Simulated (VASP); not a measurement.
# PbSe (Clausthalite) (Fm-3m) in VASP: single point with PBE

Aim: the single point of PbSe (Clausthalite) with PBE.

Everything below comes from runs of VASP 6.6.1. Logs are shortened: lines on timing, memory, paths and dates and some standing lists are left out, and cuts for length are marked.

## Step 1: The cell of the first run

It takes space group Fm-3m (No. 225, cubic). Conventional cell: a = 6.121 Å, b = 6.121 Å, c = 6.121 Å, α = 90.00°, β = 90.00°, γ = 90.00°. Within 4.0 Å of Pb (site symmetry m-3m) lie 6 Se at 3.06 Å. Within 4.0 Å of Se (site symmetry m-3m) lie 6 Pb at 3.06 Å.

## Step 2: Single point, PBE

The input, INCAR:

```
PREC = Accurate
ENCUT = 500
EDIFF = 1E-6
ISMEAR = 0
SIGMA = 0.01
LREAL = F
LASPH = T
NELM = 120
ALGO = Normal
ISIF = 2
LWAVE = F
LCHARG = F
GGA = PE
NBANDS = 17
GGA_COMPAT = F
```

The input, KPOINTS:

```
Automatic mesh
0
Gamma
  4 4 4
```

The input, POSCAR:

```
PbSe
1.0
    4.3284130000      0.0000000000      0.0000000000
    2.1642065000      3.7485156161      0.0000000000
    2.1642065000      1.2495052054      3.5341344153
Pb Se
1 1
Direct
    0.0000000000      0.0000000000      0.0000000000
    0.5000000000      0.5000000000      0.5000000000
```

Potentials or basis: VASP PAW PBE potentials, release 64 (Pb_d, Se).

Started as:

```console
cat potpaw_PBE.64/Pb_d/POTCAR potpaw_PBE.64/Se/POTCAR > POTCAR
mpirun -np 1 vasp_std > vasp.out
```

OUTCAR:

```text
PREC = Accurate
   ENCUT = 500
   EDIFF = 1E-6
   ISMEAR = 0
   LREAL = F
   LASPH = T
   NELM = 120
   ISIF = 2
   GGA = PE

 ion  position               nearest neighbor table
   1  0.000  0.000  0.000-   2 3.06   2 3.06   2 3.06   2 3.06   2 3.06   2 3.06
   2  0.500  0.500  0.500-   1 3.06   1 3.06   1 3.06   1 3.06   1 3.06   1 3.06

  LATTYP: Found a face centered cubic cell.
 ALAT       =     6.1213003682

  Lattice vectors:

 A1 = (   4.3284130000,   0.0000000000,   0.0000000000)
 A2 = (   2.1642065000,   3.7485156161,   0.0000000000)
 A3 = (   2.1642065000,   1.2495052054,   3.5341344153)

Analysis of symmetry for initial positions (statically):
=====================================================================
 Subroutine PRICEL returns:
 Original cell was already a primitive cell.

 Routine SETGRP: Setting up the symmetry group for a
 face centered cubic supercell.

 Subroutine GETGRP returns: Found 48 space group operations
 (whereof 48 operations were pure point group operations)
 out of a pool of 48 trial point group operations.

The static configuration has the point symmetry O_h .

Analysis of symmetry for dynamics (positions and initial velocities):
=====================================================================
 Subroutine PRICEL returns:
 Original cell was already a primitive cell.

 Routine SETGRP: Setting up the symmetry group for a
 face centered cubic supercell.

 Subroutine GETGRP returns: Found 48 space group operations
 (whereof 48 operations were pure point group operations)
 out of a pool of 48 trial point group operations.

The dynamic configuration has the point symmetry O_h .

 Subroutine INISYM returns: Found 48 space group operations
 (whereof 48 operations are pure point group operations),
 and found     1 'primitive' translations

----------------------------------------------------------------------------------------

                                     Primitive cell

  volume of cell :      57.3418

  direct lattice vectors                    reciprocal lattice vectors
     4.328413000  0.000000000  0.000000000     0.231031558 -0.133386132 -0.094318239
     2.164206500  3.748515616  0.000000000     0.000000000  0.266772265 -0.094318239
     2.164206500  1.249505205  3.534134415     0.000000000  0.000000000  0.282954716

  length of vectors
     4.328413000  4.328413000  4.328413000     0.282954716  0.282954716  0.282954716

  position of ions in fractional coordinates (direct lattice)
     0.000000000  0.000000000  0.000000000
     0.500000000  0.500000000  0.500000000

  ion indices of the primitive-cell ions
   primitive index   ion index
                 1           1
                 2           2

----------------------------------------------------------------------------------------

 KPOINTS: Automatic mesh

Automatic generation of k-mesh.
 Grid dimensions read from file:
 generate k-points for:    4    4    4

 Generating k-lattice:

  Cartesian coordinates                     Fractional coordinates (reciprocal lattice)
     0.057757890 -0.033346533 -0.023579560     0.250000000  0.000000000  0.000000000
     0.000000000  0.066693066 -0.023579560     0.000000000  0.250000000  0.000000000
     0.000000000  0.000000000  0.070738679     0.000000000  0.000000000  0.250000000

  Length of vectors
     0.070738679  0.070738679  0.070738679

  Shift w.r.t. Gamma in fractional coordinates (k-lattice)
     0.000000000  0.000000000  0.000000000

 Subroutine IBZKPT returns following result:
 ===========================================

 Found      8 irreducible k-points:

 Following reciprocal coordinates:
            Coordinates               Weight
  0.000000  0.000000  0.000000      1.000000
  0.250000  0.000000  0.000000      8.000000
  0.500000  0.000000  0.000000      4.000000
  0.250000  0.250000  0.000000      6.000000
  0.500000  0.250000  0.000000     24.000000
 -0.250000  0.250000  0.000000     12.000000
  0.500000  0.500000  0.000000      3.000000
 -0.250000  0.500000  0.250000      6.000000
   k-points           NKPTS =      8   k-points in BZ     NKDIM =      8   number of bands    NBANDS=     17
   number of dos      NEDOS =    301   number of ions     NIONS =      2
   total plane-waves  NPLWV =  32768
   dimension x,y,z NGX =    32 NGY =   32 NGZ =   32
   dimension x,y,z NGXF=    64 NGYF=   64 NGZF=   64
   ions per type =               1   1
   NGX,Y,Z   is equivalent  to a cutoff of  12.29, 12.29, 12.29 a.u.
   NGXF,Y,Z  is equivalent  to a cutoff of  24.58, 24.58, 24.58 a.u.
 SYSTEM =  unknown system
   PREC   = accura    normal or accurate (medium, high low for compatibility)
   ISTART =      0    job   : 0-new  1-cont  2-samecut
   ICHARG =      2    charge: 1-file 2-atom 10-const
   ISPIN  =      1    spin polarized calculation?
   LNONCOLLINEAR =      F non collinear calculations
   LSORBIT =      F    spin-orbit coupling
   LASPH  =      T    aspherical Exc in radial PAW
   ENCUT  =  500.0 eV  36.75 Ry    6.06 a.u.   7.89  7.89  7.89*2*pi/ulx,y,z
   NELM   =    120;   NELMIN=  2; NELMDL= -5     # of ELM steps
   EDIFF  = 0.1E-05   stopping-criterion for ELM
   LREAL  =      F    real-space projection
   EDIFFG = 0.1E-04   stopping-criterion for IOM
   NSW    =      0    number of steps for IOM
   IBRION =     -1    ionic relax: 0-MD 1-quasi-New 2-CG
   NFREE  =      0    steps in history (QN), initial steepest desc. (CG)
   ISIF   =      2    stress and relaxation
   ISYM   =      2    0-nonsym 1-usesym 2-fastsym
   POTIM  = 0.5000    time-step for ionic-motion
   TEBEG  =    0.0;   TEEND  =   0.0 temperature during run
   PSTRESS=    0.0 pullay stress
   NELECT =      20.0000    total number of electrons
   NUPDOWN=      -1.0000    fix difference up-down
   EMIN   =  10.00;   EMAX   =-10.00  energy-range for DOS
   EFERMI =   0.00;   METHOD = LEGACY
   ISMEAR =     0;   SIGMA  =   0.01  broadening in eV -4-tet -1-fermi 0-gaus
   EFERMI_NEDOS =   21; number of points for ismear=-14 and -15
   IALGO  =     38    algorithm
   IMIX   =      4    mixing-type and parameters
     AMIX     =   0.40;   BMIX     =  1.00
     AMIX_MAG =   1.60;   BMIX_MAG =  1.00
  volume/ion in A,a.u.               =      28.67       193.48
  Fermi-wavevector in a.u.,A,eV,Ry     =   1.152377  2.177676 18.068157  1.327972
  Thomas-Fermi vector in A             =   2.289028
   LORBIT       =      0    0 simple, 1 ext, 2 COOP (PROOUT), +10 PAW based schemes
   GGA     = PE    functional components
   LHFCALC =     F    Hartree Fock is set to
   AEXX    =    0.0000 exact exchange contribution
   IVDW    =     0    specifies the selected vdW correction
   LEPSILON=     F    determine dielectric tensor
   LRPA    =     F    only Hartree local field effects (RPA)
 non-spin polarized calculation
 Gauss-broadening in eV      SIGMA  =   0.01
  energy-cutoff  :      500.00
  volume of cell :       57.34
 maximum number of plane-waves:      1475
   NGX = 15   NGY = 15   NGZ = 15

 number of electron      20.0000000 magnetization

 Free energy of the ion-electron system (eV)
  ---------------------------------------------------
  ext. energy  EPLUGINS =         0.00000000
  ---------------------------------------------------
  free energy    TOTEN  =        -8.16842496 eV

  energy without entropy =       -8.16842496  energy(sigma->0) =       -8.16842496

 E-fermi :   5.1109     XC(G=0):  -9.5337

 val. band max:        5.0656976337   @ k =   0.5000   0.0000   0.0000
 cond. band min:       5.3574316775   @ k =   0.5000   0.0000   0.0000
 fundamental gap:      0.2917340438
 Fermi energy:         5.1108802642

 k-point     1 :       0.0000    0.0000    0.0000
  band No.  band energies     occupation
      1     -11.7703      2.00000
      2     -11.7703      2.00000
      3     -11.7703      2.00000
      4     -11.7667      2.00000
      5     -11.7667      2.00000
      6      -8.5290      2.00000
[... 9 lines left out ...]
     16      11.5828      0.00000
     17      13.2320      0.00000

 k-point     2 :       0.2500    0.0000    0.0000
  band No.  band energies     occupation
      1     -11.7795      2.00000
      2     -11.7795      2.00000
      3     -11.7685      2.00000
      4     -11.7532      2.00000
      5     -11.7532      2.00000
      6      -8.0858      2.00000
[... 9 lines left out ...]
     16      12.7898      0.00000
     17      16.2713      0.00000

 k-point     3 :       0.5000    0.0000    0.0000
  band No.  band energies     occupation
      1     -11.7916      2.00000
      2     -11.7916      2.00000
      3     -11.7673      2.00000
      4     -11.7367      2.00000
      5     -11.7367      2.00000
      6      -7.4630      2.00000
[... 9 lines left out ...]
     16      15.2204      0.00000
     17      15.2333      0.00000

 k-point     4 :       0.2500    0.2500    0.0000
  band No.  band energies     occupation
      1     -11.8147      2.00000
      2     -11.7793      2.00000
      3     -11.7572      2.00000
      4     -11.7486      2.00000
      5     -11.7486      2.00000
      6      -7.9208      2.00000
[... 9 lines left out ...]
     16      14.6573      0.00000
     17      14.6633      0.00000

 k-point     5 :       0.5000    0.2500    0.0000
  band No.  band energies     occupation
      1     -11.8403      2.00000
      2     -11.7711      2.00000
      3     -11.7682      2.00000
      4     -11.7419      2.00000
      5     -11.7328      2.00000
      6      -7.2909      2.00000
[... 9 lines left out ...]
     16      15.7748      0.00000
     17      16.3857      0.00000

 k-point     6 :      -0.2500    0.2500    0.0000
  band No.  band energies     occupation
      1     -11.8055      2.00000
      2     -11.7811      2.00000
      3     -11.7595      2.00000
      4     -11.7485      2.00000
      5     -11.7469      2.00000
      6      -7.5107      2.00000
[... 9 lines left out ...]
     16      14.5787      0.00000
     17      15.4383      0.00000

 k-point     7 :       0.5000    0.5000    0.0000
  band No.  band energies     occupation
      1     -11.8943      2.00000
      2     -11.7883      2.00000
      3     -11.7476      2.00000
      4     -11.7256      2.00000
      5     -11.7256      2.00000
      6      -7.0934      2.00000
[... 9 lines left out ...]
     16      16.7148      0.00000
     17      17.7022      0.00000

 k-point     8 :      -0.2500    0.5000    0.2500
  band No.  band energies     occupation
      1     -11.8582      2.00000
      2     -11.7670      2.00000
      3     -11.7579      2.00000
      4     -11.7579      2.00000
      5     -11.7256      2.00000
      6      -7.0639      2.00000
[... 9 lines left out ...]
     16      16.8647      0.00000
     17      17.7186      0.00000

------------------------ aborting loop because EDIFF is reached ----------------------------------------

  FORCE on cell =-STRESS in cart. coord.  units (eV):
  Direction    XX          YY          ZZ          XY          YZ          ZX
  --------------------------------------------------------------------------------------
  -------------------------------------------------------------------------------------
  Total        0.8661558      0.8661558      0.8661558      0.0000000      0.0000000     -0.0000000
  in kB       24.2011238     24.2011238     24.2011238      0.0000000      0.0000000     -0.0000000
  external PRESSURE =      24.2011238 kB  Pullay stress =       0.0000000 kB

 VOLUME and BASIS-vectors are now :
 -----------------------------------------------------------------------------
  energy-cutoff  :      500.00
  volume of cell :       57.34
      direct lattice vectors                 reciprocal lattice vectors
     4.328413000  0.000000000  0.000000000     0.231031558 -0.133386132 -0.094318239
     2.164206500  3.748515616  0.000000000     0.000000000  0.266772265 -0.094318239
     2.164206500  1.249505205  3.534134415     0.000000000  0.000000000  0.282954716

 POSITION                                       TOTAL-FORCE (eV/Angst)
 -----------------------------------------------------------------------------------
      0.00000      0.00000      0.00000        -0.000000      0.000000      0.000000
      4.32841      2.49901      1.76707         0.000000     -0.000000      0.000000
 -----------------------------------------------------------------------------------
    total drift:                               -0.000000      0.000000      0.000000

  FREE ENERGIE OF THE ION-ELECTRON SYSTEM (eV)
  ---------------------------------------------------
  free  energy   TOTEN  =        -8.1684249617 eV

  energy  without entropy=       -8.1684249617  energy(sigma->0) =       -8.16842496
```

It took 15 s on 1 thread of Intel Xeon 8259CL, shared host; peak memory 0.17 GiB.

Results:

- Free energy: -8.1684 eV
- Pressure: 2.4 GPa
- Band gap on the k mesh: 0.29 eV, direct

Caveat: the k points lie up to 0.44 Å⁻¹ apart; spin-orbit coupling is left out, which moves the levels of the heavy elements.
